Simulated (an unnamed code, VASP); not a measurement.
# Sc2BiF6: VASP beside the unnamed code

Contents of INCAR:

```
SYSTEM = Sc2BiF6
PREC     = Accurate       ! precision mode
ENCUT    = 520            ! plane-wave cutoff, eV
EDIFF    = 1E-6           ! SCF threshold, eV
ISMEAR   = 0              ! smearing method
SIGMA    = 0.1            ! smearing width, eV
LREAL    = .False.        ! projectors in reciprocal space
LASPH    = .True.         ! aspherical terms in the spheres
NELM     = 100            ! most SCF steps
ALGO     = Normal         ! electronic algorithm
ISIF     = 2              ! what is computed and relaxed
LWAVE    = .False.        ! write WAVECAR
LCHARG   = .True.         ! write CHGCAR
GGA      = PE             ! functional
LELF     = .True.         ! ELF
LVHAR    = .True.       
NBANDS   = 50             ! bands
```

KPOINTS

```
regular mesh
0
Gamma
  4 4 2
  0 0 0
```

File POSCAR:

```
Sc2BiF6
1.0
    4.1001129100      0.0000000000      0.0000000000
    0.0000000000      4.1001129100      0.0000000000
    0.0000000000      0.0000000000      8.2002258200
Sc Bi F
2 1 6
Direct
    0.5000000000      0.5000000000      0.2500000000
    0.5000000000      0.5000000000      0.7500000000
    0.0000000000      0.0000000000      0.0000000000
    0.5000000000      0.0000000000      0.0000000000
    0.5000000000      0.0000000000      0.5000000000
    0.0000000000      0.5000000000      0.0000000000
    0.0000000000      0.5000000000      0.5000000000
    0.0000000000      0.0000000000      0.2500000000
    0.0000000000      0.0000000000      0.7500000000
```

Input for the unnamed code:

```yaml
crystal:
  lattice:
    - [4.10011291, 0.0, 0.0]
    - [0.0, 4.10011291, 0.0]
    - [0.0, 0.0, 8.20022582]
  atoms:
    - { symbol: Sc, position: [0.5, 0.5, 0.25] }
    - { symbol: Sc, position: [0.5, 0.5, 0.75] }
    - { symbol: Bi, position: [0.0, 0.0, 0.0] }
    - { symbol: F, position: [0.5, 0.0, 0.0] }
    - { symbol: F, position: [0.5, 0.0, 0.5] }
    - { symbol: F, position: [0.0, 0.5, 0.0] }
    - { symbol: F, position: [0.0, 0.5, 0.5] }
    - { symbol: F, position: [0.0, 0.0, 0.25] }
    - { symbol: F, position: [0.0, 0.0, 0.75] }
basis:
  ecutwfc: 420
kpoints:
  mp_grid: { grid: [4, 4, 2] }
hamiltonian:
  xc: pbe
scf:
  occupations: { method: gaussian, width: 0.1 }
  lower_state_search: "off"
output:
  forces: true
  stress: true
  eigenvalues: true
```

Change from the starting cell: ordered vacancies on the cation sites of perovskite (P4/mmm, No. 123).

Alike in both runs: task single point; functional PBE; k mesh 4 × 4 × 2; occupations gaussian, width 0.1 eV; no spin polarisation.

|  | VASP | unnamed code |
| --- | --- | --- |
| version | VASP 6.6.1 | unnamed code |
| potentials or method | VASP PAW PBE potentials, release 64 (Sc_sv, Bi_d, F) | scalar-relativistic, plane waves, PAW |
| plane-wave cutoff (eV) | 520 | 420 |
| valence electrons in the cell | 79 | 79 |

The unnamed code gave:

| Property | Result |
| --- | --- |
| gap on the k mesh at the Fermi level (eV) | none |
| pressure (GPa) | 17.5 |
| traceless stress, the component that is largest in VASP (GPa) | -10.82 |
| rms of the force components (eV/Å) | 1.376 |

Question: Estimate VASP's values.

Answer: gap on the k mesh at the Fermi level (eV): none; pressure (GPa): 17.6; traceless stress, the component that is largest in VASP (GPa): -10.68; rms of the force components (eV/Å): 1.397.

Atom by atom the forces differ by 0.028 eV/Å (rms over components). A gap of «none» marks a metal or a gap that the smearing closes. With one functional, cell and mesh, what is left measures potentials, basis and numerics.

The k mesh is coarse, so the values compare programs but aren't converged. Spin-orbit coupling is off throughout.

Cost of the runs:

- unnamed code: 8 s of wall time on 1 thread of an Intel Xeon at 2.7 GHz, started by `dft run input.yaml --threads 1 --pin off --max-ram 2560MiB --backend cpu --events-out ev --progress --plain --runs-dir out`.

Each run was timed once on a host shared with other jobs, which can slow it. A run may also have computed things that aren't shown. The unnamed code was a development build. These times show the scale of the cost.
